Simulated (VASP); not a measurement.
# Si (P1) in VASP: further runs

Runs on Si. Level: LDA. Tasks: single point.

Program: VASP 6.6.1. These are calculated values, not measurements. Logs are shortened: lines on timing, memory, paths and dates and some standing lists are left out, and cuts for length are marked.

## (1) The cell of the first run

The typed cell holds 4 atoms: a = 3.802 Å, b = 3.802 Å, c = 6.289 Å, α = 90.00°, β = 90.00°, γ = 120.00°.

## (2) Single point, LDA (atom 1 (Si) moved by (-0.150, -0.300) A along x and z)

Contents of INCAR:

```
PREC = Accurate ; ENCUT = 500
EDIFF = 1E-6 ; ISMEAR = 0
SIGMA = 0.03 ; LREAL = False
LASPH = True ; NELM = 120
ALGO = Normal ; ISIF = 2
LWAVE = False ; LCHARG = False
GGA = CA ; NBANDS = 16
GGA_COMPAT = False
```

Contents of KPOINTS:

```
regular mesh
0
Gamma
  12 12 6
```

Contents of POSCAR:

```
Si
1.0
    3.8019755419      0.0000000000      0.0000000000
   -1.9009877710      3.2926074038      0.0000000000
    0.0000000000      0.0000000000      6.2891200223
Si
4
Direct
    0.2938801600      0.6666666667      0.0153318620
    0.6666666667      0.3333333333      0.5630332891
    0.3333333333      0.6666666667      0.4369667109
    0.6666666667      0.3333333333      0.9369667109
```

Potentials or basis: VASP PAW LDA potentials, release 64 (Si).

On the command line:

```
> cat potpaw_LDA.64/Si/POTCAR > POTCAR
> mpirun -np 1 vasp_std > vasp.out
```

OUTCAR:

```text
PREC = Accurate
   ENCUT = 500
   EDIFF = 1E-6
   ISMEAR = 0
   LREAL = False
   LASPH = True
   NELM = 120
   ISIF = 2
   GGA = CA

 ion  position               nearest neighbor table
   1  0.294  0.667  0.015-   4 2.12   4 2.25   4 2.38   3 2.66
   2  0.667  0.333  0.563-   3 2.33   3 2.33   3 2.33   4 2.35
   3  0.333  0.667  0.437-   2 2.33   2 2.33   2 2.33   1 2.66
   4  0.667  0.333  0.937-   1 2.12   1 2.25   2 2.35   1 2.38

  LATTYP: Found a hexagonal cell.
 ALAT       =     3.8019755419
 C/A-ratio  =     1.6541716150

  Lattice vectors:

 A1 = (   3.8019755419,   0.0000000000,   0.0000000000)
 A2 = (  -1.9009877710,   3.2926074038,   0.0000000000)
 A3 = (   0.0000000000,   0.0000000000,   6.2891200223)

Analysis of symmetry for initial positions (statically):
=====================================================================
 Subroutine PRICEL returns:
 Original cell was already a primitive cell.

 Routine SETGRP: Setting up the symmetry group for a
 hexagonal supercell.

 Subroutine GETGRP returns: Found  1 space group operations
 (whereof  1 operations were pure point group operations)
 out of a pool of 24 trial point group operations.

The static configuration has the point symmetry C_1 .

Analysis of symmetry for dynamics (positions and initial velocities):
=====================================================================
 Subroutine PRICEL returns:
 Original cell was already a primitive cell.

 Routine SETGRP: Setting up the symmetry group for a
 hexagonal supercell.

 Subroutine GETGRP returns: Found  1 space group operations
 (whereof  1 operations were pure point group operations)
 out of a pool of 24 trial point group operations.

The dynamic configuration has the point symmetry C_1 .

 Subroutine INISYM returns: Found  1 space group operations
 (whereof  1 operations are pure point group operations),
 and found     1 'primitive' translations

----------------------------------------------------------------------------------------

                                     Primitive cell

  volume of cell :      78.7298

  direct lattice vectors                    reciprocal lattice vectors
     3.801975542  0.000000000  0.000000000     0.263021155  0.151855335  0.000000000
    -1.900987771  3.292607404  0.000000000     0.000000000  0.303710670  0.000000000
     0.000000000  0.000000000  6.289120022     0.000000000  0.000000000  0.159004757

  length of vectors
     3.801975542  3.801975542  6.289120022     0.303710670  0.303710670  0.159004757

  position of ions in fractional coordinates (direct lattice)
     0.293880160  0.666666667  0.015331862
     0.666666667  0.333333333  0.563033289
     0.333333333  0.666666667  0.436966711
     0.666666667  0.333333333  0.936966711

  ion indices of the primitive-cell ions
   primitive index   ion index
                 1           1
                 2           2
                 3           3
                 4           4

----------------------------------------------------------------------------------------

 KPOINTS: regular mesh

Automatic generation of k-mesh.
 Grid dimensions read from file:
 generate k-points for:   12   12    6

 Generating k-lattice:

  Cartesian coordinates                     Fractional coordinates (reciprocal lattice)
     0.021918430  0.012654611  0.000000000     0.083333333 -0.000000000  0.000000000
     0.000000000  0.025309222  0.000000000     0.000000000  0.083333333  0.000000000
     0.000000000  0.000000000  0.026500793     0.000000000  0.000000000  0.166666667

  Length of vectors
     0.025309222  0.025309222  0.026500793

  Shift w.r.t. Gamma in fractional coordinates (k-lattice)
     0.000000000  0.000000000  0.000000000

 Subroutine IBZKPT returns following result:
 ===========================================

 Found    436 irreducible k-points:

 Following reciprocal coordinates:
            Coordinates               Weight
  0.000000  0.000000  0.000000      1.000000
  0.083333 -0.000000  0.000000      2.000000
  0.000000  0.083333  0.000000      2.000000
 -0.083333  0.083333  0.000000      2.000000
  0.166667  0.000000  0.000000      2.000000
  0.000000  0.166667  0.000000      2.000000
[... 16 lines left out ...]
  0.166667  0.083333  0.000000      2.000000
 -0.083333  0.250000  0.000000      2.000000
 [... further k-points ...]
   k-points           NKPTS =    436   k-points in BZ     NKDIM =    436   number of bands    NBANDS=     16
   number of dos      NEDOS =    301   number of ions     NIONS =      4
   total plane-waves  NPLWV =  37632
   dimension x,y,z NGX =    28 NGY =   28 NGZ =   48
   dimension x,y,z NGXF=    56 NGYF=   56 NGZF=   96
   ions per type =               4
   NGX,Y,Z   is equivalent  to a cutoff of  12.24, 12.24, 12.69 a.u.
   NGXF,Y,Z  is equivalent  to a cutoff of  24.49, 24.49, 25.38 a.u.
 SYSTEM =  unknown system
   PREC   = accura    normal or accurate (medium, high low for compatibility)
   ISTART =      0    job   : 0-new  1-cont  2-samecut
   ICHARG =      2    charge: 1-file 2-atom 10-const
   ISPIN  =      1    spin polarized calculation?
   LNONCOLLINEAR =      F non collinear calculations
   LSORBIT =      F    spin-orbit coupling
   LASPH  =      T    aspherical Exc in radial PAW
   ENCUT  =  500.0 eV  36.75 Ry    6.06 a.u.   6.93  6.93 11.47*2*pi/ulx,y,z
   NELM   =    120;   NELMIN=  2; NELMDL= -5     # of ELM steps
   EDIFF  = 0.1E-05   stopping-criterion for ELM
   LREAL  =      F    real-space projection
[... 7 lines left out ...]
   TEBEG  =    0.0;   TEEND  =   0.0 temperature during run
   PSTRESS=    0.0 pullay stress
   NELECT =      16.0000    total number of electrons
   NUPDOWN=      -1.0000    fix difference up-down
   EMIN   =  10.00;   EMAX   =-10.00  energy-range for DOS
   EFERMI =   0.00;   METHOD = LEGACY
   ISMEAR =     0;   SIGMA  =   0.03  broadening in eV -4-tet -1-fermi 0-gaus
   EFERMI_NEDOS =   21; number of points for ismear=-14 and -15
   IALGO  =     38    algorithm
   IMIX   =      4    mixing-type and parameters
     AMIX     =   0.40;   BMIX     =  1.00
     AMIX_MAG =   1.60;   BMIX_MAG =  1.00
  volume/ion in A,a.u.               =      19.68       132.82
  Fermi-wavevector in a.u.,A,eV,Ry     =   0.962502  1.818866 12.604582  0.926411
  Thomas-Fermi vector in A             =   2.091967
   LORBIT       =      0    0 simple, 1 ext, 2 COOP (PROOUT), +10 PAW based schemes
   GGA     = CA    functional components
   LHFCALC =     F    Hartree Fock is set to
   AEXX    =    0.0000 exact exchange contribution
   IVDW    =     0    specifies the selected vdW correction
   LEPSILON=     F    determine dielectric tensor
   LRPA    =     F    only Hartree local field effects (RPA)
 non-spin polarized calculation
 Gauss-broadening in eV      SIGMA  =   0.03
  energy-cutoff  :      500.00
  volume of cell :       78.73
 maximum number of plane-waves:      2019
   NGX = 13   NGY = 13   NGZ = 23

 number of electron      15.9999999 magnetization

 Free energy of the ion-electron system (eV)
  ---------------------------------------------------
  ext. energy  EPLUGINS =         0.00000000
  ---------------------------------------------------
  free energy    TOTEN  =       -23.10125720 eV

  energy without entropy =      -23.10111007  energy(sigma->0) =      -23.10118363

 E-fermi :   6.2153     XC(G=0):  -9.6643

 val. band max:        6.2037008835   @ k =   0.0000   0.5000   0.1667
 cond. band min:       6.2281239556   @ k =   0.0000   0.4167   0.0000
 fundamental gap:      0.0244230720
 Fermi energy:         6.2153400931

 k-point     1 :       0.0000    0.0000    0.0000
  band No.  band energies     occupation
      1      -6.3252      2.00000
      2      -4.0121      2.00000
      3      -0.6427      2.00000
      4       3.8327      2.00000
      5       4.6928      2.00000
      6       5.8645      2.00000
[... 8 lines left out ...]
     15      10.3696      0.00000
     16      12.1190      0.00000

 k-point     2 :       0.0833   -0.0000    0.0000
  band No.  band energies     occupation
      1      -6.2406      2.00000
      2      -3.9280      2.00000
      3      -0.5891      2.00000
      4       3.2404      2.00000
      5       4.4496      2.00000
      6       5.2561      2.00000
[... 8 lines left out ...]
     15      10.5600      0.00000
     16      11.5712      0.00000

 k-point     3 :       0.0000    0.0833    0.0000
  band No.  band energies     occupation
      1      -6.2422      2.00000
      2      -3.9287      2.00000
      3      -0.5887      2.00000
      4       3.3602      2.00000
      5       4.2877      2.00000
      6       5.3675      2.00000
[... 8 lines left out ...]
     15      10.6210      0.00000
     16      11.6249      0.00000

 k-point     4 :      -0.0833    0.0833    0.0000
  band No.  band energies     occupation
      1      -6.2440      2.00000
      2      -3.9298      2.00000
      3      -0.5881      2.00000
      4       3.6188      2.00000
      5       3.9859      2.00000
      6       5.4892      2.00000
[... 8 lines left out ...]
     15      10.6456      0.00000
     16      11.7862      0.00000
[... 324 lines left out ...]
 k-point    22 :      -0.1667    0.0833    0.0000
  band No.  band energies     occupation
      1      -6.0776      2.00000
      2      -3.7635      2.00000
      3      -0.4937      2.00000
      4       2.6524      2.00000
      5       3.7685      2.00000
      6       4.5708      2.00000
[... 8 lines left out ...]
     15      11.1444      0.00000
     16      11.4183      0.00000

 k-point    23 :       0.1667    0.0833    0.0000
  band No.  band energies     occupation
      1      -5.7364      2.00000
      2      -3.4279      2.00000
      3      -0.4247      2.00000
      4       1.4772      2.00000
      5       3.2852      2.00000
      6       3.5083      2.00000
[... 8 lines left out ...]
     15      10.9808      0.00000
     16      11.5573      0.00000

 k-point    24 :      -0.0833    0.2500    0.0000
  band No.  band energies     occupation
      1      -5.7603      2.00000
      2      -3.4395      2.00000
      3      -0.3814      2.00000
      4       1.8122      2.00000
      5       3.0230      2.00000
      6       3.5379      2.00000
[... 8 lines left out ...]
     15      11.2729      0.00000
     16      11.8504      0.00000

 [... further k-points ...]

------------------------ aborting loop because EDIFF is reached ----------------------------------------

  FORCE on cell =-STRESS in cart. coord.  units (eV):
  Direction    XX          YY          ZZ          XY          YZ          ZX
  --------------------------------------------------------------------------------------
  -------------------------------------------------------------------------------------
  Total        2.5366048      2.2955539     -1.6526973      2.3107440      0.1969848      0.7797506
  in kB       51.6207426     46.7152766    -33.6329336     47.0244005      4.0087045     15.8681808
  external PRESSURE =      21.5676952 kB  Pullay stress =       0.0000000 kB

 VOLUME and BASIS-vectors are now :
 -----------------------------------------------------------------------------
  energy-cutoff  :      500.00
  volume of cell :       78.73
      direct lattice vectors                 reciprocal lattice vectors
     3.801975542  0.000000000  0.000000000     0.263021155  0.151855335  0.000000000
    -1.900987771  3.292607404  0.000000000     0.000000000  0.303710670  0.000000000
     0.000000000  0.000000000  6.289120022     0.000000000  0.000000000  0.159004757

 POSITION                                       TOTAL-FORCE (eV/Angst)
 -----------------------------------------------------------------------------------
     -0.15000      2.19507      0.09642         2.801557      0.473082      2.860359
      1.90099      1.09754      3.54098         0.018686      0.004802     -0.476458
     -0.00000      2.19507      2.74814        -0.118381     -0.003760     -1.153682
      1.90099      1.09754      5.89270        -2.701862     -0.474124     -1.230219
 -----------------------------------------------------------------------------------
    total drift:                               -0.000028     -0.000018      0.000087

  FREE ENERGIE OF THE ION-ELECTRON SYSTEM (eV)
  ---------------------------------------------------
  free  energy   TOTEN  =       -23.1012571986 eV

  energy  without entropy=      -23.1011100708  energy(sigma->0) =      -23.10118363
```

It took 7.8 min on 1 thread of Oxide Virtual Turin-like, shared host; peak memory 0.4 GiB.

What came out:

```yaml
Free_energy: -23.1013 eV
Pressure: 2.2 GPa
Largest_force: 4.032 eV/Å
Band_gap_on_the_k_mesh: zero (bands 8 and 9 overlap by 0.47 eV)
```

Forces on the atoms (eV/Å):
```
Si   2.802  0.473  2.860
Si   0.019  0.005 -0.476
Si  -0.118 -0.004 -1.154
Si  -2.702 -0.474 -1.230
```

Stress tensor (GPa, compression positive):
```
 5.16  4.70  1.59
 4.70  4.67  0.40
 1.59  0.40 -3.36
```

Caveat: the cell differs from its parent crystal (atom 1 (Si) moved by (-0.150, -0.300) A along x and z); the stress differs along the axes, from -3 to 5 GPa; semilocal functionals underestimate gaps, and a narrow one can read as zero; forces of over 1 eV/Å act on the atoms, so gaps and moduli don't describe the material at rest.

(Continued in part 2 of 2.)

The gap in the log of VASP goes by the Fermi energy; the results here count the filled bands.